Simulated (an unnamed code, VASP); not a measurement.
**Two plane-wave programs on InAs**

```
In As
1.0
     0.00000    3.01295    3.01295
     3.01295    0.00000    3.01295
     3.01295    3.01295    0.00000
In As
1 1
Direct
  0.00000 0.00000 0.00000
  0.25000 0.25000 0.25000
```

Alike in both runs: task single point; functional LDA; k mesh 12 × 12 × 12; occupations gaussian, width 0.1 eV; no spin polarisation.

|  | VASP | unnamed code |
| --- | --- | --- |
| version | VASP 6.6.1 | unnamed code |
| potentials or method | VASP PAW LDA potentials, release 64 (In_d, As), cutoff 500 eV | scalar-relativistic, plane waves, PAW |
| valence electrons in the cell | 18 | 28 |

```csv
,VASP,unnamed code,unnamed code less VASP
gap on the k mesh at the Fermi level (eV),none,none,-
pressure (GPa),0.1,0.0,-0.15
```

LDA's correlation is that of Perdew and Zunger in VASP and of Perdew and Wang (1992) in the unnamed code. A gap of «none» marks a metal or a gap that the smearing closes. VASP's potentials hold 18 valence electrons a cell and the unnamed code's 28, so a difference there can come from the potentials and not from the codes.

Time and hardware:

|  | VASP | unnamed code |
| --- | --- | --- |
| wall time | not given | 2.9 s |
| run on | 1 core | 4 threads |
| processor | Intel Xeon 8259CL | Intel Xeon 6975P-C (Granite Rapids) |
| launch command | `mpirun -np 1 vasp_std > vasp.out` | `dft run input.yaml --threads 4 --pin off --max-ram 10240MiB --backend cpu --events-out ev --progress --plain --runs-dir out` |

Each time is that of a single run on a shared host, so it is rough. A run may also have computed things that aren't shown. The unnamed code was a development build.
